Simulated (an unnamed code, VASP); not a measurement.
BN in VASP and in the unnamed code

The input INCAR:

```
PREC = Accurate
ENCUT = 600
EDIFF = 1E-6
ISMEAR = 0
SIGMA = 0.05
LREAL = False
LASPH = True
NELM = 120
ALGO = Normal
ISIF = 2
LWAVE = False
LCHARG = False
GGA = CA
NBANDS = 11
GGA_COMPAT = False
```

KPOINTS

```
regular mesh
0
Gamma
  12 12 12
```

Contents of POSCAR:

```
BN
1.0
    0.0000000000      1.6699677226      1.6699677226
    1.6699677226      0.0000000000      1.6699677226
    1.7631519215      1.7631519215     -0.0931841989
B N
1 1
Direct
    0.0000000000      0.0000000000      0.0000000000
    0.7500000000      0.7500000000      0.7500000000
```

Input for the unnamed code:

```yaml
crystal:
  lattice:
    - [0.0, 1.6699677226, 1.6699677226]
    - [1.6699677226, 0.0, 1.6699677226]
    - [1.7631519215, 1.7631519215, -0.0931841989]
  atoms:
    - { symbol: B, position: [0.0, 0.0, 0.0] }
    - { symbol: "N", position: [0.75, 0.75, 0.75] }
basis:
  ecutwfc: 520.0
kpoints:
  mp_grid: { grid: [12, 12, 12] }
hamiltonian:
  xc: lda
  pseudopotentials: { kind: paw, paw: { folder: soft_1 } }
scf:
  occupations: { method: gaussian, width: 0.05 }
output:
  forces: true
  stress: true
  eigenvalues: true
```

Alike in both runs: task single point; functional LDA; k mesh 12 × 12 × 12; occupations gaussian, width 0.05 eV; no spin polarisation.

```csv
,VASP,unnamed code
version,VASP 6.6.1,unnamed code
potentials or method,"VASP PAW LDA potentials, release 64 (B, N)","scalar-relativistic, plane waves, PAW"
plane-wave cutoff (eV),600,520
valence electrons in the cell,8,8
```

```csv
,VASP,unnamed code,unnamed code less VASP
gap on the k mesh at the Fermi level (eV),4.15,4.17,+0.017
least direct gap on the mesh (eV),6.95,6.95,+0.007
rms of the force components (eV/Å),0.342,0.328,-0.0144
```

The unnamed code warns that its potentials were made for another functional, while VASP's fit it. LDA's correlation is that of Perdew and Zunger in VASP and of Perdew and Wang (1992) in the unnamed code. Atom by atom the forces differ by 0.014 eV/Å (rms over components).

Run times:

|  | VASP | unnamed code |
| --- | --- | --- |
| wall time | not given | 4.5 s |
| run on | 1 core | 1 thread |
| processor | AMD EPYC 7R13 | Arm Neoverse N1 |
| launch command | `mpirun -np 1 vasp_std > vasp.out` | `dft run input.yaml --threads 1 --pin off --max-ram 2048MiB --backend cpu --events-out ev --progress --plain --runs-dir out` |

Each time is that of a single run on a host shared with other jobs, which can slow it. A run may also have computed things that aren't shown. The unnamed code was a development build. These times show the scale of the cost.
